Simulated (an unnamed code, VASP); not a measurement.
# Two plane-wave programs on BaTiO3

File INCAR:

```
PREC = Accurate
ENCUT = 520
EDIFF = 1E-6
ISMEAR = 0
SIGMA = 0.02
LREAL = F
LASPH = T
NELM = 100
ALGO = Normal
ISIF = 2
LWAVE = F
LCHARG = F
GGA = PS
NBANDS = 28
```

Contents of KPOINTS:

```
Automatic mesh
0
Gamma
  8 8 8
```

Contents of POSCAR:

```
BaTiO3
1.0
    3.9698693310      0.0000000000      0.0000000000
    0.0000000000      3.9698693310      0.0000000000
    0.0000000000      0.0000000000      3.8507732510
Ba Ti O
1 1 3
Direct
    0.5000000000      0.5000000000      0.5000000000
    0.0000000000      0.0000000000      0.0000000000
    0.5000000000      0.0000000000      0.0000000000
    0.0000000000      0.5000000000      0.0000000000
    0.0000000000      0.0000000000      0.5000000000
```

Input for the unnamed code:

```yaml
crystal:
  lattice:
    - [3.969869331, 0.0, 0.0]
    - [0.0, 3.969869331, 0.0]
    - [0.0, 0.0, 3.850773251]
  atoms:
    - { symbol: Ba, position: [0.5, 0.5, 0.5] }
    - { symbol: Ti, position: [0.0, 0.0, 0.0] }
    - { symbol: O, position: [0.5, 0.0, 0.0] }
    - { symbol: O, position: [0.0, 0.5, 0.0] }
    - { symbol: O, position: [0.0, 0.0, 0.5] }
basis:
  ecutwfc: 420
kpoints:
  mp_grid: { grid: [8, 8, 8] }
hamiltonian:
  xc: pbesol
scf:
  occupations: { method: gaussian, width: 0.02 }
output:
  forces: true
  stress: true
  eigenvalues: true
```

Change from the starting cell: strain along c alone, the other axes held, atoms relaxed: -3.0 %.

Alike in both runs: task single point; functional PBEsol; k mesh 8 × 8 × 8; occupations gaussian, width 0.02 eV; no spin polarisation.

|  | VASP | unnamed code |
| --- | --- | --- |
| version | VASP 6.6.1 | unnamed code |
| potentials or method | VASP PAW PBE potentials, release 64 (Ba_sv, Ti_sv, O) | scalar-relativistic, plane waves, PAW |
| plane-wave cutoff (eV) | 520 | 420 |
| valence electrons in the cell | 40 | 40 |

The unnamed code gave:

- gap on the k mesh at the Fermi level (eV): 1.80
- least direct gap on the mesh (eV): 1.85
- pressure (GPa): 6.1
- traceless stress, the component that is largest in VASP (GPa): 5.05

Q: Which values does VASP return?

A: gap on the k mesh at the Fermi level (eV): 1.73; least direct gap on the mesh (eV): 1.81; pressure (GPa): 8.3; traceless stress, the component that is largest in VASP (GPa): 5.20.

VASP's potentials were made for PBE, not for PBEsol.

Neither program's run includes spin-orbit coupling.

How long it took:

|  | unnamed code | VASP |
| --- | --- | --- |
| wall time | 8.3 s | not given |
| run on | 1 thread | 1 core |
| processor | Intel Xeon Platinum 8488C (Sapphire Rapids) | Intel Xeon 6975P-C (Granite Rapids) |
| launch command | `dft run input.yaml --threads 1 --pin off --max-ram 2560MiB --backend cpu --events-out ev --progress --plain --runs-dir out` | `mpirun -np 1 vasp_std > vasp.out` |

Each run was timed once on a host shared with other jobs, which can slow it. A run may also have computed things that aren't shown. The unnamed code was a development build. These times show the scale of the cost.
